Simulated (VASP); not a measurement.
# InSb (P1) in VASP: single point with PBE

Aim: the single point of InSb with PBE.

Program: VASP 6.6.1. These are calculated values, not measurements. Logs are shortened: lines on timing, memory, paths and dates and some standing lists are left out, and cuts for length are marked.

**1. The cell of the first run**

The typed cell holds 16 atoms: a = 8.751 Å, b = 8.751 Å, c = 8.751 Å, α = 60.00°, β = 60.00°, γ = 60.00°.

**2. Single point, PBE (dynamics (nve) at 800 K, volume x 1.02, from the last frame before)**

Contents of INCAR:

```
  PREC = Accurate
  ENCUT = 520
  EDIFF = 1E-6
  ISMEAR = -1
  SIGMA = 0.0689
  LREAL = Auto
  LASPH = True
  NELM = 100
  ALGO = Normal
  ISIF = 2
  LWAVE = False
  LCHARG = False
  GGA = PE
  NBANDS = 86
```

Contents of KPOINTS:

```
Automatic mesh
0
Gamma
  2 2 2
  0.5 0.5 0.5
```

Contents of POSCAR:

```
InSb
1.0
    0.0000000000      6.1877359679     -6.1877359679
   -6.1877359679      0.0000000000     -6.1877359679
   -6.1877359679      6.1877359679      0.0000000000
In Sb
8 8
Direct
    0.5109152227      0.4895807636     -0.0003165132
   -0.0037582405      0.5043773710      0.0006112090
    0.5003171622     -0.0010296981      0.0008202515
   -0.0013373227      0.0082505136     -0.0173331572
    0.5060296716      0.4895842382      0.5019774625
   -0.0034953819      0.4938867004      0.5082420317
    0.5068588117      0.0035574401      0.4917568422
   -0.0164277371      0.0009387117      0.5111875355
    0.7480962381      0.7502608424      0.2593627149
    0.2532403626      0.7428984565      0.2475481352
    0.7461611200      0.2483334790      0.2471180102
    0.2496442977      0.2466624316      0.2585155553
    0.7468605681      0.7620973203      0.7382322102
    0.2437685622      0.7531337026      0.7660505433
    0.7568380461      0.2477319666      0.7492910208
    0.2562375008      0.2591169061      0.7367618825
```

Potentials or basis: VASP PAW PBE potentials, release 64 (In_d, Sb).

On the command line:

```sh
$ cat potpaw_PBE.64/In_d/POTCAR potpaw_PBE.64/Sb/POTCAR > POTCAR
$ mpirun -np 1 vasp_std > vasp.out
```

OUTCAR:

```text
PREC = Accurate
   ENCUT = 520
   EDIFF = 1E-6
   ISMEAR = -1
   LREAL = Auto
   LASPH = True
   NELM = 100
   ISIF = 2
   GGA = PE

 ion  position               nearest neighbor table
   1  0.511  0.490  1.000-  11 2.99  15 3.05  10 3.10  14 3.10  12 3.12  13 3.15
   2  0.996  0.504  0.001-  14 3.07   9 3.12  11 3.13  16 3.15  12 3.16  13 3.17
   3  0.500  0.999  0.001-  13 3.09  10 3.11  15 3.13  12 3.13   9 3.13  16 3.15
   4  0.999  0.008  0.983-  14 2.92  15 2.94  11 3.12  16 3.15   9 3.15  10 3.21
   5  0.506  0.490  0.502-  16 2.97  11 3.07  15 3.08   9 3.11  10 3.14  14 3.26
   6  0.997  0.494  0.508-  15 3.01  16 3.03  12 3.08   9 3.08  13 3.09  10 3.13
[... 8 lines left out ...]
  15  0.757  0.248  0.749-   4 2.94   8 3.00   6 3.01   1 3.05   5 3.08   3 3.13
  16  0.256  0.259  0.737-   5 2.97   6 3.03   7 3.10   3 3.15   4 3.15   2 3.15

  LATTYP: Found a face centered cubic cell.
 ALAT       =    12.3754719358

  Lattice vectors:

 A1 = (   0.0000000000,   6.1877359679,  -6.1877359679)
 A2 = (  -6.1877359679,   0.0000000000,  -6.1877359679)
 A3 = (  -6.1877359679,   6.1877359679,   0.0000000000)

Analysis of symmetry for initial positions (statically):
=====================================================================
 Subroutine PRICEL returns:
 Original cell was already a primitive cell.

 Routine SETGRP: Setting up the symmetry group for a
 face centered cubic supercell.

 Subroutine GETGRP returns: Found  1 space group operations
 (whereof  1 operations were pure point group operations)
 out of a pool of 48 trial point group operations.

The static configuration has the point symmetry C_1 .

Analysis of symmetry for dynamics (positions and initial velocities):
=====================================================================
 Subroutine PRICEL returns:
 Original cell was already a primitive cell.

 Routine SETGRP: Setting up the symmetry group for a
 face centered cubic supercell.

 Subroutine GETGRP returns: Found  1 space group operations
 (whereof  1 operations were pure point group operations)
 out of a pool of 48 trial point group operations.

The dynamic configuration has the point symmetry C_1 .

 Subroutine INISYM returns: Found  1 space group operations
 (whereof  1 operations are pure point group operations),
 and found     1 'primitive' translations

----------------------------------------------------------------------------------------

                                     Primitive cell

  volume of cell :     473.8330

  direct lattice vectors                    reciprocal lattice vectors
     0.000000000  6.187735968 -6.187735968     0.080804999  0.080804999 -0.080804999
    -6.187735968  0.000000000 -6.187735968    -0.080804999 -0.080804999 -0.080804999
    -6.187735968  6.187735968  0.000000000    -0.080804999  0.080804999  0.080804999

  length of vectors
     8.750780126  8.750780126  8.750780126     0.139958364  0.139958364  0.139958364

  position of ions in fractional coordinates (direct lattice)
     0.510915223  0.489580764  0.999683487
     0.996241760  0.504377371  0.000611209
     0.500317162  0.998970302  0.000820252
     0.998662677  0.008250514  0.982666843
     0.506029672  0.489584238  0.501977463
     0.996504618  0.493886700  0.508242032
[... 8 lines left out ...]
     0.756838046  0.247731967  0.749291021
     0.256237501  0.259116906  0.736761882

  ion indices of the primitive-cell ions
   primitive index   ion index
                 1           1
                 2           2
                 3           3
                 4           4
                 5           5
                 6           6
[... 8 lines left out ...]
                15          15
                16          16

----------------------------------------------------------------------------------------

 KPOINTS: Automatic mesh

Automatic generation of k-mesh.
 Grid dimensions read from file:
 generate k-points for:    2    2    2

 Generating k-lattice:

  Cartesian coordinates                     Fractional coordinates (reciprocal lattice)
     0.040402500  0.040402500 -0.040402500     0.500000000  0.000000000  0.000000000
    -0.040402500 -0.040402500 -0.040402500     0.000000000  0.500000000  0.000000000
    -0.040402500  0.040402500  0.040402500     0.000000000  0.000000000  0.500000000

  Length of vectors
     0.069979182  0.069979182  0.069979182

  Shift w.r.t. Gamma in fractional coordinates (k-lattice)
     0.500000000  0.500000000  0.500000000

 Subroutine IBZKPT returns following result:
 ===========================================

 Found     16 irreducible k-points:

 Following reciprocal coordinates:
            Coordinates               Weight
  0.250000  0.250000  0.250000      2.000000
  0.250000  0.000000  0.000000      2.000000
  0.000000  0.000000 -0.250000      2.000000
  0.000000  0.250000  0.000000      2.000000
 -0.250000  0.250000  0.250000      2.000000
  0.250000 -0.250000  0.250000      2.000000
[... 8 lines left out ...]
  0.000000  0.250000  0.500000      2.000000
  0.500000  0.250000  0.000000      2.000000
   k-points           NKPTS =     16   k-points in BZ     NKDIM =     16   number of bands    NBANDS=     86
   number of dos      NEDOS =    301   number of ions     NIONS =     16
   total plane-waves  NPLWV = 343000
   dimension x,y,z NGX =    70 NGY =   70 NGZ =   70
   dimension x,y,z NGXF=   140 NGYF=  140 NGZF=  140
   ions per type =               8   8
   NGX,Y,Z   is equivalent  to a cutoff of  13.30, 13.30, 13.30 a.u.
   NGXF,Y,Z  is equivalent  to a cutoff of  26.60, 26.60, 26.60 a.u.
 SYSTEM =  unknown system
   PREC   = accura    normal or accurate (medium, high low for compatibility)
   ISTART =      0    job   : 0-new  1-cont  2-samecut
   ICHARG =      2    charge: 1-file 2-atom 10-const
   ISPIN  =      1    spin polarized calculation?
   LNONCOLLINEAR =      F non collinear calculations
   LSORBIT =      F    spin-orbit coupling
   LASPH  =      T    aspherical Exc in radial PAW
   ENCUT  =  520.0 eV  38.22 Ry    6.18 a.u.  16.27 16.27 16.27*2*pi/ulx,y,z
   NELM   =    100;   NELMIN=  2; NELMDL= -5     # of ELM steps
   EDIFF  = 0.1E-05   stopping-criterion for ELM
   LREAL  =      T    real-space projection
   EDIFFG = 0.1E-04   stopping-criterion for IOM
   NSW    =      0    number of steps for IOM
   IBRION =     -1    ionic relax: 0-MD 1-quasi-New 2-CG
   NFREE  =      0    steps in history (QN), initial steepest desc. (CG)
   ISIF   =      2    stress and relaxation
   ISYM   =      2    0-nonsym 1-usesym 2-fastsym
   POTIM  = 0.5000    time-step for ionic-motion
   TEBEG  =    0.0;   TEEND  =   0.0 temperature during run
   PSTRESS=    0.0 pullay stress
   NELECT =     144.0000    total number of electrons
   NUPDOWN=      -1.0000    fix difference up-down
   EMIN   =  10.00;   EMAX   =-10.00  energy-range for DOS
   EFERMI =   0.00;   METHOD = LEGACY
   ISMEAR =    -1;   SIGMA  =   0.07  broadening in eV -4-tet -1-fermi 0-gaus
   EFERMI_NEDOS =   21; number of points for ismear=-14 and -15
   IALGO  =     38    algorithm
   IMIX   =      4    mixing-type and parameters
     AMIX     =   0.40;   BMIX     =  1.00
     AMIX_MAG =   1.60;   BMIX_MAG =  1.00
  volume/ion in A,a.u.               =      29.61       199.85
  Fermi-wavevector in a.u.,A,eV,Ry     =   1.100662  2.079949 16.482865  1.211456
  Thomas-Fermi vector in A             =   2.237077
   LORBIT       =      0    0 simple, 1 ext, 2 COOP (PROOUT), +10 PAW based schemes
   GGA     = PE    functional components
[... 5 lines left out ...]
 non-spin polarized calculation
  energy-cutoff  :      520.00
  volume of cell :      473.83
 maximum number of plane-waves:     12759
 NGX is ok and might be reduce to    70
   NGX = 33   NGY = 33   NGZ = 33

 number of electron     144.0000003 magnetization

 Free energy of the ion-electron system (eV)
  ---------------------------------------------------
  ext. energy  EPLUGINS =         0.00000000
  ---------------------------------------------------
  free energy    TOTEN  =       -53.71998669 eV

  energy without entropy =      -53.65478153  energy(sigma->0) =      -53.68738411

 E-fermi :   6.3366     XC(G=0):  -9.6178

 val. band max:        6.3224916331   @ k =   0.0000   0.2500   0.0000
 cond. band min:       6.3368017343   @ k =   0.2500   0.0000   0.0000
 fundamental gap:      0.0143101012
 Fermi energy:         6.3366105370

 k-point     1 :       0.2500    0.2500    0.2500
  band No.  band energies     occupation
      1      -8.1518      2.00000
      2      -8.1459      2.00000
      3      -8.1430      2.00000
      4      -8.0801      2.00000
      5      -8.0763      2.00000
      6      -8.0711      2.00000
[... 76 lines left out ...]
     83       9.6185      0.00000
     84       9.6450      0.00000

 k-point     2 :       0.2500    0.0000    0.0000
  band No.  band energies     occupation
      1      -8.1507      2.00000
      2      -8.1446      2.00000
      3      -8.1425      2.00000
      4      -8.0864      2.00000
      5      -8.0801      2.00000
      6      -8.0765      2.00000
[... 1207 lines left out ...]
     83       9.5199      0.00000
     84       9.5880      0.00000

 k-point    16 :       0.5000    0.2500    0.0000
  band No.  band energies     occupation
      1      -8.1339      2.00000
      2      -8.1236      2.00000
      3      -8.1157      2.00000
      4      -8.1005      2.00000
      5      -8.0894      2.00000
      6      -8.0844      2.00000
[... 76 lines left out ...]
     83       9.5356      0.00000
     84       9.5866      0.00000
 [bands above 84 left out]

------------------------ aborting loop because EDIFF is reached ----------------------------------------

  FORCE on cell =-STRESS in cart. coord.  units (eV):
  Direction    XX          YY          ZZ          XY          YZ          ZX
  --------------------------------------------------------------------------------------
  -------------------------------------------------------------------------------------
  Total       -2.7156365     -2.8069023     -2.8744091      0.0492464     -0.0596031      0.0418104
  in kB       -9.1824148     -9.4910127     -9.7192743      0.1665173     -0.2015366      0.1413741
  external PRESSURE =      -9.4642339 kB  Pullay stress =       0.0000000 kB

 VOLUME and BASIS-vectors are now :
 -----------------------------------------------------------------------------
  energy-cutoff  :      520.00
  volume of cell :      473.83
      direct lattice vectors                 reciprocal lattice vectors
     0.000000000  6.187735968 -6.187735968     0.080804999  0.080804999 -0.080804999
    -6.187735968  0.000000000 -6.187735968    -0.080804999 -0.080804999 -0.080804999
    -6.187735968  6.187735968  0.000000000    -0.080804999  0.080804999  0.080804999

 POSITION                                       TOTAL-FORCE (eV/Angst)
 -----------------------------------------------------------------------------------
     -9.21517      9.34719     -6.19081        -0.182641     -0.264006      0.024357
     -3.12474      6.16826     -9.28543         0.047494      0.030924      0.034761
     -6.18644      3.10091     -9.27719        -0.078953      0.005282      0.116701
     -6.13153     12.25994     -6.23051        -0.331657      0.494914      0.011790
     -6.13552      6.23728     -6.16060        -0.196537     -0.177970     -0.269675
     -6.20091      9.31097     -9.22215         0.000179     -0.103889     -0.243487
[... 8 lines left out ...]
     -6.16931      9.31953     -6.21601        -0.159124     -0.300644      0.144849
     -6.16223      6.14442     -3.18888        -0.175251      0.197750      0.258249
 -----------------------------------------------------------------------------------
    total drift:                               -0.022078     -0.047693      0.021300

  FREE ENERGIE OF THE ION-ELECTRON SYSTEM (eV)
  ---------------------------------------------------
  free  energy   TOTEN  =       -53.7199866886 eV

  energy  without entropy=      -53.6547815297  energy(sigma->0) =      -53.68738411
```

Wall time 24 min (1 thread of Intel Xeon Platinum 8488C (Sapphire Rapids), shared host); peak memory 0.9 GiB.

What came out:

* Free energy: -53.7200 eV
* Pressure: -0.9 GPa
* Largest force: 0.596 eV/Å
* Band gap on the k mesh: zero (filled and empty bands overlap)

Forces on the atoms (eV/Å):
```
In  -0.183 -0.264  0.024
In   0.047  0.031  0.035
In  -0.079  0.005  0.117
In  -0.332  0.495  0.012
In  -0.197 -0.178 -0.270
In   0.000 -0.104 -0.243
In  -0.124 -0.079  0.302
In   0.398  0.123 -0.413
Sb   0.194 -0.088  0.090
Sb  -0.191 -0.055 -0.082
Sb   0.150  0.188 -0.369
Sb   0.153 -0.191  0.145
Sb  -0.007  0.256  0.335
Sb   0.503 -0.036 -0.085
Sb  -0.159 -0.301  0.145
Sb  -0.175  0.198  0.258
```

Caveat: the k points lie up to 0.44 Å⁻¹ apart; spin-orbit coupling is left out, which moves the levels of the heavy elements.
